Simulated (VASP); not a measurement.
# Rb (Fm-3m) in VASP: single point with PBE

Aim: the single point of Rb with PBE.

All numbers are computed with VASP 6.6.1; they aren't measurements. Logs are shortened: lines on timing, memory, paths and dates and some standing lists are left out, and cuts for length are marked.

### 1 The cell of the first run

Symmetry: Fm-3m, No. 225, cubic system. Conventional cell: a = 6.354 Å, b = 6.354 Å, c = 6.354 Å, α = 90.00°, β = 90.00°, γ = 90.00°. Rb (site symmetry m-3m) has 12 Rb at 4.49 Å within 5.9 Å.

This isn't the form of Rb at room conditions, which is bcc.

### 2 Single point, PBE (64.13 Å³/atom)

File INCAR:

```
PREC = Accurate
ENCUT = 500
EDIFF = 1E-6
ISMEAR = -1
SIGMA = 0.08
LREAL = F
LASPH = T
NELM = 120
ALGO = Normal
ISIF = 2
LWAVE = F
LCHARG = F
GGA = PE
NBANDS = 10
GGA_COMPAT = F
```

File KPOINTS:

```
regular mesh
0
Gamma
  11 11 11
```

File POSCAR:

```
Rb
1.0
    0.0000000000      3.1770160920      3.1770160920
    3.1770160920      0.0000000000      3.1770160920
    3.1770160920      3.1770160920      0.0000000000
Rb
1
Direct
    0.0000000000      0.0000000000      0.0000000000
```

Potentials or basis: VASP PAW PBE potentials, release 64 (Rb_sv).

Command:

```bash
$ cat potpaw_PBE.64/Rb_sv/POTCAR > POTCAR
$ mpirun -np 1 vasp_std > vasp.out
```

OUTCAR:

```text
PREC = Accurate
   ENCUT = 500
   EDIFF = 1E-6
   ISMEAR = -1
   LREAL = F
   LASPH = T
   NELM = 120
   ISIF = 2
   GGA = PE

 ion  position               nearest neighbor table
   1  0.000  0.000  0.000-

  LATTYP: Found a face centered cubic cell.
 ALAT       =     6.3540321840

  Lattice vectors:

 A1 = (   0.0000000000,   3.1770160920,   3.1770160920)
 A2 = (   3.1770160920,   0.0000000000,   3.1770160920)
 A3 = (   3.1770160920,   3.1770160920,   0.0000000000)

Analysis of symmetry for initial positions (statically):
=====================================================================
 Subroutine PRICEL returns:
 Original cell was already a primitive cell.

 Routine SETGRP: Setting up the symmetry group for a
 face centered cubic supercell.

 Subroutine GETGRP returns: Found 48 space group operations
 (whereof 48 operations were pure point group operations)
 out of a pool of 48 trial point group operations.

The static configuration has the point symmetry O_h .

Analysis of symmetry for dynamics (positions and initial velocities):
=====================================================================
 Subroutine PRICEL returns:
 Original cell was already a primitive cell.

 Routine SETGRP: Setting up the symmetry group for a
 face centered cubic supercell.

 Subroutine GETGRP returns: Found 48 space group operations
 (whereof 48 operations were pure point group operations)
 out of a pool of 48 trial point group operations.

The dynamic configuration has the point symmetry O_h .

 Subroutine INISYM returns: Found 48 space group operations
 (whereof 48 operations are pure point group operations),
 and found     1 'primitive' translations

----------------------------------------------------------------------------------------

                                     Primitive cell

  volume of cell :      64.1340

  direct lattice vectors                    reciprocal lattice vectors
     0.000000000  3.177016092  3.177016092    -0.157380380  0.157380380  0.157380380
     3.177016092  0.000000000  3.177016092     0.157380380 -0.157380380  0.157380380
     3.177016092  3.177016092  0.000000000     0.157380380  0.157380380 -0.157380380

  length of vectors
     4.492979245  4.492979245  4.492979245     0.272590814  0.272590814  0.272590814

  position of ions in fractional coordinates (direct lattice)
     0.000000000  0.000000000  0.000000000

  ion indices of the primitive-cell ions
   primitive index   ion index
                 1           1

----------------------------------------------------------------------------------------

 KPOINTS: regular mesh

Automatic generation of k-mesh.
 Grid dimensions read from file:
 generate k-points for:   11   11   11

 Generating k-lattice:

  Cartesian coordinates                     Fractional coordinates (reciprocal lattice)
    -0.014307307  0.014307307  0.014307307     0.090909091  0.000000000  0.000000000
     0.014307307 -0.014307307  0.014307307     0.000000000  0.090909091  0.000000000
     0.014307307  0.014307307 -0.014307307     0.000000000  0.000000000  0.090909091

  Length of vectors
     0.024780983  0.024780983  0.024780983

  Shift w.r.t. Gamma in fractional coordinates (k-lattice)
     0.000000000  0.000000000  0.000000000

 Subroutine IBZKPT returns following result:
 ===========================================

 Found     56 irreducible k-points:

 Following reciprocal coordinates:
            Coordinates               Weight
  0.000000  0.000000  0.000000      1.000000
  0.090909  0.000000  0.000000      8.000000
  0.181818  0.000000  0.000000      8.000000
  0.272727  0.000000  0.000000      8.000000
  0.363636  0.000000  0.000000      8.000000
  0.454545  0.000000  0.000000      8.000000
[... 16 lines left out ...]
 -0.272727  0.181818  0.000000     24.000000
 -0.181818  0.181818  0.000000     12.000000
 [... further k-points ...]
   k-points           NKPTS =     56   k-points in BZ     NKDIM =     56   number of bands    NBANDS=     10
   number of dos      NEDOS =    301   number of ions     NIONS =      1
   total plane-waves  NPLWV =  46656
   dimension x,y,z NGX =    36 NGY =   36 NGZ =   36
   dimension x,y,z NGXF=    72 NGYF=   72 NGZF=   72
   ions per type =               1
   NGX,Y,Z   is equivalent  to a cutoff of  13.32, 13.32, 13.32 a.u.
   NGXF,Y,Z  is equivalent  to a cutoff of  26.64, 26.64, 26.64 a.u.
 SYSTEM =  unknown system
   PREC   = accura    normal or accurate (medium, high low for compatibility)
   ISTART =      0    job   : 0-new  1-cont  2-samecut
   ICHARG =      2    charge: 1-file 2-atom 10-const
   ISPIN  =      1    spin polarized calculation?
   LNONCOLLINEAR =      F non collinear calculations
   LSORBIT =      F    spin-orbit coupling
   LASPH  =      T    aspherical Exc in radial PAW
   ENCUT  =  500.0 eV  36.75 Ry    6.06 a.u.   8.19  8.19  8.19*2*pi/ulx,y,z
   NELM   =    120;   NELMIN=  2; NELMDL= -5     # of ELM steps
   EDIFF  = 0.1E-05   stopping-criterion for ELM
   LREAL  =      F    real-space projection
   EDIFFG = 0.1E-04   stopping-criterion for IOM
   NSW    =      0    number of steps for IOM
   IBRION =     -1    ionic relax: 0-MD 1-quasi-New 2-CG
   NFREE  =      0    steps in history (QN), initial steepest desc. (CG)
   ISIF   =      2    stress and relaxation
   ISYM   =      2    0-nonsym 1-usesym 2-fastsym
   POTIM  = 0.5000    time-step for ionic-motion
   TEBEG  =    0.0;   TEEND  =   0.0 temperature during run
   PSTRESS=    0.0 pullay stress
   NELECT =       9.0000    total number of electrons
   NUPDOWN=      -1.0000    fix difference up-down
   EMIN   =  10.00;   EMAX   =-10.00  energy-range for DOS
   EFERMI =   0.00;   METHOD = LEGACY
   ISMEAR =    -1;   SIGMA  =   0.08  broadening in eV -4-tet -1-fermi 0-gaus
   EFERMI_NEDOS =   21; number of points for ismear=-14 and -15
   IALGO  =     38    algorithm
   IMIX   =      4    mixing-type and parameters
     AMIX     =   0.40;   BMIX     =  1.00
     AMIX_MAG =   1.60;   BMIX_MAG =  1.00
  volume/ion in A,a.u.               =      64.13       432.80
  Fermi-wavevector in a.u.,A,eV,Ry     =   0.850732  1.607651  9.847155  0.723745
  Thomas-Fermi vector in A             =   1.966755
   LORBIT       =      0    0 simple, 1 ext, 2 COOP (PROOUT), +10 PAW based schemes
   GGA     = PE    functional components
   LHFCALC =     F    Hartree Fock is set to
   AEXX    =    0.0000 exact exchange contribution
   IVDW    =     0    specifies the selected vdW correction
   LEPSILON=     F    determine dielectric tensor
   LRPA    =     F    only Hartree local field effects (RPA)
 non-spin polarized calculation
  energy-cutoff  :      500.00
  volume of cell :       64.13
 maximum number of plane-waves:      1641
 NGX is ok and might be reduce to    36

 number of electron       9.0000000 magnetization

 Free energy of the ion-electron system (eV)
  ---------------------------------------------------
  ext. energy  EPLUGINS =         0.00000000
  ---------------------------------------------------
  free energy    TOTEN  =        -0.82492031 eV

  energy without entropy =       -0.80648478  energy(sigma->0) =       -0.81570255

 E-fermi :   0.9989     XC(G=0):  -6.3885

 val. band max:        0.9495939986   @ k =   0.4545   0.2727   0.0000
 cond. band min:       1.0291760744   @ k =  -0.2727   0.2727   0.0000
 fundamental gap:      0.0795820758
 Fermi energy:         0.9989014133

 k-point     1 :       0.0000    0.0000    0.0000
  band No.  band energies     occupation
      1     -27.8396      2.00000
      2     -11.8116      2.00000
      3     -11.8116      2.00000
      4     -11.8116      2.00000
      5      -1.4971      2.00000
      6       4.8222      0.00000
      7       4.8222      0.00000
      8       4.8222      0.00000
      9       6.5536      0.00000
     10       6.5536      0.00000

 k-point     2 :       0.0909    0.0000    0.0000
  band No.  band energies     occupation
      1     -27.8381      2.00000
      2     -11.8369      2.00000
      3     -11.8147      2.00000
      4     -11.8147      2.00000
      5      -1.3672      2.00000
      6       4.5252      0.00000
      7       4.8816      0.00000
      8       4.8816      0.00000
      9       6.4091      0.00000
     10       6.4091      0.00000

 k-point     3 :       0.1818    0.0000    0.0000
  band No.  band energies     occupation
      1     -27.8339      2.00000
      2     -11.9036      2.00000
      3     -11.8229      2.00000
      4     -11.8229      2.00000
      5      -0.9948      2.00000
      6       3.9126      0.00000
      7       4.9704      0.00000
      8       4.9704      0.00000
      9       6.2385      0.00000
     10       6.2385      0.00000

 k-point     4 :       0.2727    0.0000    0.0000
  band No.  band energies     occupation
      1     -27.8284      2.00000
      2     -11.9883      2.00000
      3     -11.8336      2.00000
      4     -11.8336      2.00000
      5      -0.4301      2.00000
      6       3.2556      0.00000
      7       4.8845      0.00000
      8       4.8845      0.00000
      9       6.4537      0.00000
     10       6.4537      0.00000
[... 222 lines left out ...]
 k-point    22 :      -0.3636    0.1818    0.0000
  band No.  band energies     occupation
      1     -27.8185      2.00000
      2     -12.0687      2.00000
      3     -11.9155      2.00000
      4     -11.8568      2.00000
      5       1.0794      0.53559
      6       2.3256      0.00000
      7       3.6466      0.00000
      8       4.9312      0.00000
      9       6.8717      0.00000
     10       7.2900      0.00000

 k-point    23 :      -0.2727    0.1818    0.0000
  band No.  band energies     occupation
      1     -27.8219      2.00000
      2     -12.0293      2.00000
      3     -11.9063      2.00000
      4     -11.8433      2.00000
      5       0.3969      1.99892
      6       2.9304      0.00000
      7       3.7243      0.00000
      8       5.0766      0.00000
      9       6.1349      0.00000
     10       7.8315      0.00000

 k-point    24 :      -0.1818    0.1818    0.0000
  band No.  band energies     occupation
      1     -27.8266      2.00000
      2     -11.9804      2.00000
      3     -11.8801      2.00000
      4     -11.8307      2.00000
      5      -0.2349      2.00000
      6       3.3599      0.00000
      7       4.1270      0.00000
      8       5.3340      0.00000
      9       5.5804      0.00000
     10       7.1717      0.00000

 [... further k-points ...]

------------------------ aborting loop because EDIFF is reached ----------------------------------------

  FORCE on cell =-STRESS in cart. coord.  units (eV):
  Direction    XX          YY          ZZ          XY          YZ          ZX
  --------------------------------------------------------------------------------------
  -------------------------------------------------------------------------------------
  Total        0.7462953      0.7462953      0.7462953      0.0000000      0.0000000     -0.0000000
  in kB       18.6437403     18.6437403     18.6437403      0.0000000      0.0000000     -0.0000000
  external PRESSURE =      18.6437403 kB  Pullay stress =       0.0000000 kB

 VOLUME and BASIS-vectors are now :
 -----------------------------------------------------------------------------
  energy-cutoff  :      500.00
  volume of cell :       64.13
      direct lattice vectors                 reciprocal lattice vectors
     0.000000000  3.177016092  3.177016092    -0.157380380  0.157380380  0.157380380
     3.177016092  0.000000000  3.177016092     0.157380380 -0.157380380  0.157380380
     3.177016092  3.177016092  0.000000000     0.157380380  0.157380380 -0.157380380

 POSITION                                       TOTAL-FORCE (eV/Angst)
 -----------------------------------------------------------------------------------
      0.00000      0.00000      0.00000         0.000000      0.000000      0.000000
 -----------------------------------------------------------------------------------
    total drift:                               -0.000000      0.000000      0.000000

  FREE ENERGIE OF THE ION-ELECTRON SYSTEM (eV)
  ---------------------------------------------------
  free  energy   TOTEN  =        -0.8249203063 eV

  energy  without entropy=       -0.8064847847  energy(sigma->0) =       -0.81570255
```

Wall time 56 s (1 thread of Intel Xeon 8259CL, shared host); peak memory 0.21 GiB.

What came out:

| Property | Result |
| --- | --- |
| Free energy | -0.8249 eV |
| Pressure | 1.9 GPa |
| Band gap on the k mesh | zero (an odd number of electrons rules out a gap without spin polarisation) |

Levels at points of the mesh, in eV from the Fermi level:
```
           k point  band 1  band 2  band 3  band 4  band 5  band 6  band 7  band 8  band 9  band 10
(0.00, 0.00, 0.00)  -28.84  -12.81  -12.81  -12.81   -2.50    3.82    3.82    3.82    5.55     5.55
```

The gap in the log of VASP goes by the Fermi energy; the results here count the filled bands.